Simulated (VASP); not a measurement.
# LiAl15HN16 (a cell with a defect) in VASP: further runs, part 2 of 2

VASP 6.6.1.

## 4. Single point, PBE

Contents of INCAR:

```
SYSTEM = LiAl15HN16
ALGO = Normal ; EDIFF = 1E-6
ENCUT = 650 ; GGA = PE
GGA_COMPAT = .False. ; ISIF = 2
ISMEAR = 0 ; ISYM = -1
LASPH = .True. ; LCHARG = .False.
LREAL = Auto ; LWAVE = .False.
NBANDS = 86 ; NELECT = 128.0
NELM = 120 ; PREC = Accurate
SIGMA = 0.01
```

Contents of KPOINTS:

```
explicit points
1
Reciprocal
  0.25000000   0.25000000   0.25000000 1
```

Contents of POSCAR:

```
LiAl15HN16
1.0
    6.2595139128      0.0000000578      0.0000000000
   -3.1297570064      5.4208980350      0.0000000000
    0.0000000000      0.0000000000     10.0348065929
Al Li N H
15 1 16 1
Direct
    0.3310944845      0.1691777220      0.2406905098
    0.3324024384      0.1670305728      0.7504909287
    0.1615398735      0.3361476704      1.0002121912
    0.3349701792      0.6688825330      0.2495100679
    0.1554268658      0.8196389586      0.5084998534
    0.3350292373      0.6727938407      0.7509386678
    0.1612307830      0.8322279191      0.9994753949
    0.8281222976      0.1636735354      0.2502110614
    0.6820641001      0.3453567771      0.5085416247
    0.8273452785      0.1650745344      0.7513752276
    0.6645193241      0.3364926850      1.0003633827
    0.8326895206      0.6663813448      0.2501294634
    0.6712075510      0.8308529872      0.5064671785
    0.8307244449      0.6683847564      0.7555658563
    0.6644624873      0.8335243653      1.0012474073
    0.1721914085      0.3250979598      0.4721427311
    0.3533099345      0.1487119201      0.4326498866
    0.1636463509      0.3336889149      0.1931680703
    0.3265807052      0.1696429588      0.9422591583
    0.1645604192      0.3361041708      0.7032946683
    0.3500800563      0.6939344887      0.4399201284
    0.1670652322      0.8327200128      0.1889606656
    0.3293679246      0.6691226763      0.9416880281
    0.1644310723      0.8336211330      0.6943496825
    0.8054394203      0.1494246534      0.4396014145
    0.6668140635      0.3334208008      0.1892167904
    0.8280696969      0.1688256305      0.9423669013
    0.6663780776      0.3352546735      0.6944048820
    0.8342595958      0.6669122561      0.4412060207
    0.6672974318      0.8306207038      0.1898598670
    0.8288466006      0.6686869407      0.9424726564
    0.6672857042      0.8327586363      0.6943471133
    0.4467660149      0.0564409032      0.4031741433
```

The run is started by

```sh
> cat potpaw_PBE.64/Al/POTCAR potpaw_PBE.64/Li_sv/POTCAR potpaw_PBE.64/N/POTCAR potpaw_PBE.64/H/POTCAR > POTCAR
> mpirun -np 1 vasp_std > vasp.out
```

Wall time 2 min (1 thread of AMD EPYC 7R43 (Zen 3), shared host); peak memory 0.49 GiB.

Results (log left out):

```
Free energy   : -243.7439 eV
Largest force : 0.027 eV/Å
```

Forces in eV/Å, atoms in the order of the input:
```
Al   0.002  0.005  0.003
Al  -0.001  0.004 -0.007
Al   0.000 -0.008 -0.004
Al   0.001 -0.003  0.007
Al   0.004 -0.004  0.006
Al  -0.007 -0.020  0.012
Al   0.011  0.004  0.001
Al   0.003  0.002 -0.010
Al  -0.008  0.009 -0.001
Al   0.014  0.016  0.011
Al   0.004 -0.006 -0.004
Al  -0.004  0.002  0.003
Al  -0.005 -0.004  0.013
Al   0.010  0.006  0.006
Al  -0.007 -0.005 -0.007
Li   0.007 -0.002  0.001
N   -0.018  0.013  0.008
N   -0.005 -0.001  0.008
N    0.002 -0.001  0.003
N    0.003 -0.002 -0.005
N    0.003  0.014 -0.004
N   -0.004 -0.001 -0.001
N    0.001  0.007  0.003
N   -0.003  0.002 -0.003
N   -0.011 -0.010 -0.006
N   -0.002  0.000  0.000
N   -0.003 -0.004  0.001
N   -0.003  0.001 -0.004
N   -0.002 -0.002 -0.005
N   -0.002  0.001 -0.001
N   -0.003  0.002 -0.007
N    0.002  0.000 -0.008
H    0.021 -0.014 -0.008
```

Levels at points of the mesh, in eV from the Fermi level:
| k point | band 62 | band 63 | band 64 | band 65 | band 66 | band 67 |
| --- | --- | --- | --- | --- | --- | --- |
| (0.25, 0.25, 0.25) | -0.48 | -0.40 | -0.17 | 0.13 | 5.77 | 6.19 |

Caveat: the cell carries a net charge on a neutralising background, which shifts energy and pressure; the cell is charged against a uniform background, so pressure and absolute levels hang on convention.

## 5. Single point, HSE06

Contents of POSCAR:

```
LiAl15HN16
1.0
    6.2595139128      0.0000000578      0.0000000000
   -3.1297570064      5.4208980350      0.0000000000
    0.0000000000      0.0000000000     10.0348065929
Al Li N H
15 1 16 1
Direct
    0.3278852461      0.1709487830      0.2427576860
    0.3305675107      0.1682952497      0.7506007914
    0.1637852407      0.3350693997      0.9961476566
    0.3297331464      0.6664402803      0.2547798633
    0.1546838356      0.8157683090      0.5046182091
    0.3300276967      0.6607137961      0.7488475315
    0.1645838975      0.8334003053      1.0003299583
    0.8323907505      0.1690746238      0.2546820513
    0.6836175165      0.3445480126      0.5046914459
    0.8379262837      0.1686288442      0.7489243596
    0.6655134019      0.3343742011      1.0003227209
    0.8305928467      0.6681871725      0.2507664725
    0.6611702914      0.8376185900      0.4998169596
    0.8304185725      0.6685909171      0.7518420891
    0.6634601366      0.8353015466      1.0013589272
    0.1682756696      0.3304595718      0.5032060865
    0.3504644320      0.1486433810      0.4319395423
    0.1639013169      0.3350768490      0.1872089631
    0.3315931307      0.1673345487      0.9423806769
    0.1679970456      0.3305463812      0.7016682659
    0.3354844403      0.6802517781      0.4386056655
    0.1636474799      0.8325560204      0.1887295781
    0.3312163569      0.6714227769      0.9408168021
    0.1647534818      0.8311176749      0.6928088887
    0.8183909240      0.1631936456      0.4385299048
    0.6662377047      0.3351000297      0.1887179463
    0.8273646122      0.1675693306      0.9408520369
    0.6678950857      0.3342284702      0.6928337313
    0.8290051041      0.6700510932      0.4404117050
    0.6655484157      0.8332551402      0.1897895908
    0.8295203446      0.6693624695      0.9409427523
    0.6660720714      0.8325302798      0.6918974063
    0.4454247283      0.0544919778      0.4048553009
```

Contents of INCAR.step1:

```
  PREC = Accurate
  ENCUT = 650
  EDIFF = 1E-5
  ISMEAR = -1
  SIGMA = 0.01
  LREAL = Auto
  LASPH = True
  NELM = 120
  ALGO = Normal
  ISIF = 2
  LWAVE = True
  LCHARG = False
  NBANDS = 86
  GGA = PE
  NELECT = 130.0
  GGA_COMPAT = False
  ISYM = -1
```

Contents of INCAR.step2:

```
  PREC = Accurate
  ENCUT = 650
  EDIFF = 1E-6
  ISMEAR = -1
  SIGMA = 0.01
  LREAL = Auto
  LASPH = True
  NELM = 120
  ALGO = Normal
  ISIF = 2
  LWAVE = False
  LCHARG = False
  GGA = PE
  LHFCALC = True
  HFSCREEN = 0.2079
  PRECFOCK = Fast
  NBANDS = 86
  ISTART = 1
  NELECT = 130.0
  GGA_COMPAT = False
  ISYM = -1
```

KPOINTS is that of step 4.

The run is started by

```sh
> cat potpaw_PBE.64/Al/POTCAR potpaw_PBE.64/Li_sv/POTCAR potpaw_PBE.64/N/POTCAR potpaw_PBE.64/H/POTCAR > POTCAR
> cp INCAR.step1 INCAR
> mpirun -np 1 vasp_std > vasp.out
> cp INCAR.step2 INCAR
> mpirun -np 1 vasp_std > vasp.out
```

It took 6.4 min on 1 thread of AMD EPYC 7R43 (Zen 3), shared host; peak memory 0.69 GiB.

Results (log left out):

```yaml
Free_energy: -274.7288 eV
Largest_force: 0.424 eV/Å
```

Forces in eV/Å, atoms in the order of the input:
```
Al   0.010 -0.008  0.052
Al  -0.041  0.025  0.008
Al   0.006  0.003  0.030
Al   0.001  0.004  0.051
Al   0.043 -0.008 -0.013
Al  -0.004 -0.016  0.020
Al   0.013 -0.009  0.018
Al   0.002  0.003  0.056
Al   0.018 -0.045 -0.017
Al   0.018  0.020  0.016
Al   0.017 -0.016  0.021
Al  -0.013  0.008  0.019
Al  -0.016  0.015 -0.009
Al  -0.014  0.005  0.015
Al   0.004 -0.003  0.021
Li  -0.003  0.000 -0.002
N    0.344 -0.188 -0.161
N    0.029 -0.020 -0.015
N   -0.015  0.008 -0.011
N   -0.003  0.002  0.178
N   -0.023  0.175 -0.085
N   -0.002  0.012 -0.029
N   -0.009 -0.010 -0.007
N    0.000 -0.017 -0.040
N   -0.157 -0.065 -0.085
N   -0.014 -0.006 -0.030
N    0.003  0.011 -0.005
N    0.014  0.008 -0.038
N    0.037 -0.020 -0.005
N    0.011 -0.008 -0.029
N   -0.003  0.002 -0.016
N    0.014 -0.006 -0.007
H   -0.267  0.145  0.100
```

Levels at points of the mesh, in eV from the Fermi level:
| k point | band 61 | band 62 | band 63 | band 64 | band 65 | band 66 | band 67 | band 68 | band 69 | band 70 |
| --- | --- | --- | --- | --- | --- | --- | --- | --- | --- | --- |
| (0.25, 0.25, 0.25) | -1.33 | -1.19 | -0.85 | -0.74 | -0.27 | 6.18 | 6.90 | 6.97 | 7.05 | 7.21 |

Caveat: the cell carries a net charge on a neutralising background, which shifts energy and pressure; the cell is charged against a uniform background, so pressure and absolute levels hang on convention; the PAW data sets were made with another functional, which shifts forces and pressure a little.

## 6. Single point, HSE06

Contents of POSCAR:

```
LiAl15HN16
1.0
    6.2595139128      0.0000000578      0.0000000000
   -3.1297570064      5.4208980350      0.0000000000
    0.0000000000      0.0000000000     10.0348065929
Al Li N H
15 1 16 1
Direct
    0.3310944845      0.1691777220      0.2406905098
    0.3324024384      0.1670305728      0.7504909287
    0.1615398735      0.3361476704      1.0002121912
    0.3349701792      0.6688825330      0.2495100679
    0.1554268658      0.8196389586      0.5084998534
    0.3350292373      0.6727938407      0.7509386678
    0.1612307830      0.8322279191      0.9994753949
    0.8281222976      0.1636735354      0.2502110614
    0.6820641001      0.3453567771      0.5085416247
    0.8273452785      0.1650745344      0.7513752276
    0.6645193241      0.3364926850      1.0003633827
    0.8326895206      0.6663813448      0.2501294634
    0.6712075510      0.8308529872      0.5064671785
    0.8307244449      0.6683847564      0.7555658563
    0.6644624873      0.8335243653      1.0012474073
    0.1721914085      0.3250979598      0.4721427311
    0.3533099345      0.1487119201      0.4326498866
    0.1636463509      0.3336889149      0.1931680703
    0.3265807052      0.1696429588      0.9422591583
    0.1645604192      0.3361041708      0.7032946683
    0.3500800563      0.6939344887      0.4399201284
    0.1670652322      0.8327200128      0.1889606656
    0.3293679246      0.6691226763      0.9416880281
    0.1644310723      0.8336211330      0.6943496825
    0.8054394203      0.1494246534      0.4396014145
    0.6668140635      0.3334208008      0.1892167904
    0.8280696969      0.1688256305      0.9423669013
    0.6663780776      0.3352546735      0.6944048820
    0.8342595958      0.6669122561      0.4412060207
    0.6672974318      0.8306207038      0.1898598670
    0.8288466006      0.6686869407      0.9424726564
    0.6672857042      0.8327586363      0.6943471133
    0.4467660149      0.0564409032      0.4031741433
```

Contents of INCAR.step1:

```
PREC = Accurate
ENCUT = 650
EDIFF = 1E-5
ISMEAR = -1
SIGMA = 0.01
LREAL = Auto
LASPH = True
NELM = 120
ALGO = Normal
ISIF = 2
LWAVE = True
NBANDS = 86
GGA = PE
NELECT = 128.0
GGA_COMPAT = False
ISYM = -1
```

Contents of INCAR.step2:

```
PREC = Accurate
ENCUT = 650
EDIFF = 1E-6
ISMEAR = -1
SIGMA = 0.01
LREAL = Auto
LASPH = True
NELM = 120
ALGO = Normal
ISIF = 2
LWAVE = False
LCHARG = True
GGA = PE
LHFCALC = True
HFSCREEN = 0.2079
PRECFOCK = Fast
LELF = True
LVHAR = True
NBANDS = 86
ISTART = 1
NELECT = 128.0
GGA_COMPAT = False
ISYM = -1
```

KPOINTS is that of step 5.

Potentials or basis: VASP PAW PBE potentials, release 64 (Al, Li_sv, N, H).

The run is started by

```sh
> cat potpaw_PBE.64/Al/POTCAR potpaw_PBE.64/Li_sv/POTCAR potpaw_PBE.64/N/POTCAR potpaw_PBE.64/H/POTCAR > POTCAR
> cp INCAR.step1 INCAR
> mpirun -np 1 vasp_std > vasp.out
> cp INCAR.step2 INCAR
> mpirun -np 1 vasp_std > vasp.out
```

OUTCAR:

```text
PREC = Accurate
   ENCUT = 650
   EDIFF = 1E-6
   ISMEAR = -1
   LREAL = Auto
   LASPH = True
   NELM = 120
   ISIF = 2
   GGA = PE
   LHFCALC = True
   HFSCREEN = 0.2079
   PRECFOCK = Fast
   ISTART = 1
   NELECT = 128.0
   ISYM = -1

 ion  position               nearest neighbor table
   1  0.331  0.169  0.241-  18 1.86  26 1.89  22 1.90  17 1.94  33 2.05  16 2.88  11 3.01   3 3.03
                             7 3.03   4 3.12  12 3.13   8 3.13   8 3.13  12 3.14   4 3.15   5 3.29
   2  0.332  0.167  0.750-  20 1.89  24 1.89  28 1.90  19 1.92   5 3.07   9 3.08  11 3.09   7 3.09
                             6 3.10  10 3.10   3 3.11  14 3.13  14 3.13  10 3.16   6 3.16
   3  0.162  0.336  0.000-  19 1.89  23 1.90  27 1.90  18 1.94   1 3.03   4 3.08  10 3.09   8 3.09
                             6 3.10   7 3.11   2 3.11  11 3.11  15 3.13  15 3.13  11 3.15   7 3.15
   4  0.335  0.669  0.250-  22 1.90  30 1.90  18 1.90  21 1.92  16 2.91  15 3.07   3 3.08   8 3.09
                             7 3.10   1 3.12  12 3.12  12 3.14   1 3.15   5 3.16  13 3.16   8 3.17
   5  0.155  0.820  0.508-  24 1.87  29 1.87  21 1.88  17 1.95  33 1.98   9 2.97   6 3.01  14 3.04
                            13 3.07   2 3.07  12 3.13   4 3.16  13 3.19   1 3.29   9 3.29
   6  0.335  0.673  0.751-  24 1.88  20 1.89  32 1.89  23 1.91   5 3.01  13 3.06   7 3.08  10 3.08
                            15 3.08   3 3.10   2 3.10  14 3.12  14 3.14   2 3.16  10 3.18
   7  0.161  0.832  0.999-  23 1.89  31 1.89  22 1.90  19 1.92   1 3.03  14 3.03   6 3.08  12 3.08
                             2 3.09   4 3.10  11 3.11   3 3.11  15 3.11  15 3.15   3 3.15  11 3.15
   8  0.828  0.164  0.250-  26 1.90  25 1.90  30 1.90  18 1.91  16 2.91  15 3.07   4 3.09   3 3.09
                            11 3.10  12 3.13   1 3.13  12 3.13   1 3.13  13 3.14   9 3.14   4 3.17
   9  0.682  0.345  0.509-  28 1.87  29 1.87  25 1.88  17 1.95  33 1.97   5 2.97  10 3.01  14 3.04
                            13 3.07   2 3.08  12 3.12   8 3.14  13 3.19   1 3.29   5 3.29
  10  0.827  0.165  0.751-  28 1.88  32 1.89  20 1.89  27 1.92   9 3.01  13 3.05   6 3.08  15 3.09
                             3 3.09  11 3.09   2 3.10  14 3.12  14 3.14   2 3.16   6 3.18
  11  0.665  0.336  0.000-  27 1.89  31 1.89  26 1.90  19 1.92   1 3.01  14 3.04  12 3.08  10 3.09
                             2 3.09   8 3.10   7 3.11  15 3.11   3 3.11   3 3.15  15 3.15   7 3.15
  12  0.833  0.666  0.250-  30 1.89  26 1.91  22 1.91  29 1.92  11 3.08   7 3.08  15 3.09  13 3.12
[... 183 lines left out ...]
  energy-cutoff  :      650.00
  volume of cell :      340.50
 maximum number of plane-waves:     12841
 NGX is ok and might be reduce to    54

 number of electron     128.0000005 magnetization

 Free energy of the ion-electron system (eV)
  ---------------------------------------------------
  ext. energy  EPLUGINS =         0.00000000
  ---------------------------------------------------
  free energy    TOTEN  =      -285.10842519 eV

  energy without entropy =     -285.10842519  energy(sigma->0) =     -285.10842519

 E-fermi :   4.6731     XC(G=0):  -8.8542

 val. band max:        4.3546333063   @ k =   0.2500   0.2500   0.2500
 cond. band min:       5.2923357920   @ k =   0.2500   0.2500   0.2500
 fundamental gap:      0.9377024857
 Fermi energy:         4.6731439473

 k-point     1 :       0.2500    0.2500    0.2500
  band No.  band energies     occupation
      1     -41.4723      2.00000
      2     -12.3299      2.00000
      3     -11.1224      2.00000
      4     -10.7622      2.00000
      5     -10.5009      2.00000
      6     -10.4291      2.00000
[... 68 lines left out ...]
     75      13.0682      0.00000
     76      13.2738      0.00000
 [bands above 76 left out]

------------------------ aborting loop because EDIFF is reached ----------------------------------------

  FORCE on cell =-STRESS in cart. coord.  units (eV):
  Direction    XX          YY          ZZ          XY          YZ          ZX
  --------------------------------------------------------------------------------------
  -------------------------------------------------------------------------------------
  Total      -13.7637467    -21.4207329    -12.1761122     -6.8549031      1.1769741     -0.7254757
  in kB      -64.7629163   -100.7915331    -57.2925785    -32.2545544      5.5380470     -3.4135996
  external PRESSURE =     -74.2823426 kB  Pullay stress =       0.0000000 kB

 VOLUME and BASIS-vectors are now :
 -----------------------------------------------------------------------------
  energy-cutoff  :      650.00
  volume of cell :      340.50
      direct lattice vectors                 reciprocal lattice vectors
     6.259513913  0.000000058  0.000000000     0.159756813  0.092235641  0.000000000
    -3.129757006  5.420898035  0.000000000    -0.000000002  0.184471279  0.000000000
     0.000000000  0.000000000 10.034806593     0.000000000  0.000000000  0.099653141

 POSITION                                       TOTAL-FORCE (eV/Angst)
 -----------------------------------------------------------------------------------
      1.54301      0.91710      2.41528         0.000995     -0.013588     -0.051640
      1.55791      0.90546      7.53103         0.168051     -0.087018      0.147190
     -0.04090      1.82222      0.00213         0.000600     -0.019844      0.062287
      0.00331      3.62594      2.50379        -0.025203     -0.027113     -0.229980
     -1.59237      4.44318      5.10270        -0.076200      0.091526      0.039365
     -0.00856      3.64715      7.53552        -0.030460      0.137131      0.197220
[... 25 lines left out ...]
      1.57055      4.51430      6.96764        -0.005420      0.007185     -0.127347
      2.61989      0.30596      4.04577        -0.287054      0.164848      0.091046
 -----------------------------------------------------------------------------------
    total drift:                                0.026141     -0.016628     -0.026930

  FREE ENERGIE OF THE ION-ELECTRON SYSTEM (eV)
  ---------------------------------------------------
  free  energy   TOTEN  =      -285.1084251861 eV

  energy  without entropy=     -285.1084251861  energy(sigma->0) =     -285.10842519
```

It took 31 min on 1 thread of AMD EPYC 7R43 (Zen 3), shared host; peak memory 0.7 GiB.

Results:

- Free energy: -285.1084 eV
- Largest force: 0.387 eV/Å

Forces in eV/Å, atoms in the order of the input:
```
Al   0.001 -0.014 -0.052
Al   0.168 -0.087  0.147
Al   0.001 -0.020  0.062
Al  -0.025 -0.027 -0.230
Al  -0.076  0.092  0.039
Al  -0.030  0.137  0.197
Al   0.040  0.004  0.075
Al   0.026  0.032 -0.236
Al  -0.123  0.019  0.028
Al  -0.146 -0.042  0.202
Al   0.032 -0.028  0.051
Al   0.009  0.007 -0.064
Al   0.065 -0.040  0.077
Al   0.016  0.003  0.116
Al  -0.008  0.011  0.032
Li   0.084 -0.051 -0.123
N    0.324 -0.200 -0.067
N    0.007  0.012  0.089
N   -0.025  0.022 -0.127
N   -0.065  0.042 -0.102
N    0.099  0.219  0.148
N    0.017  0.008  0.068
N    0.002 -0.009 -0.112
N    0.019 -0.014 -0.134
N   -0.157 -0.211  0.119
N    0.012 -0.020  0.048
N    0.022  0.002 -0.135
N    0.017 -0.011 -0.132
N    0.020 -0.024  0.051
N   -0.022  0.011  0.086
N   -0.011  0.005 -0.088
N   -0.005  0.007 -0.127
H   -0.287  0.165  0.091
```

Caveat: the cell carries a net charge on a neutralising background, which shifts energy and pressure; the cell is charged against a uniform background, so pressure and absolute levels hang on convention; the PAW data sets were made with another functional, which shifts forces and pressure a little.
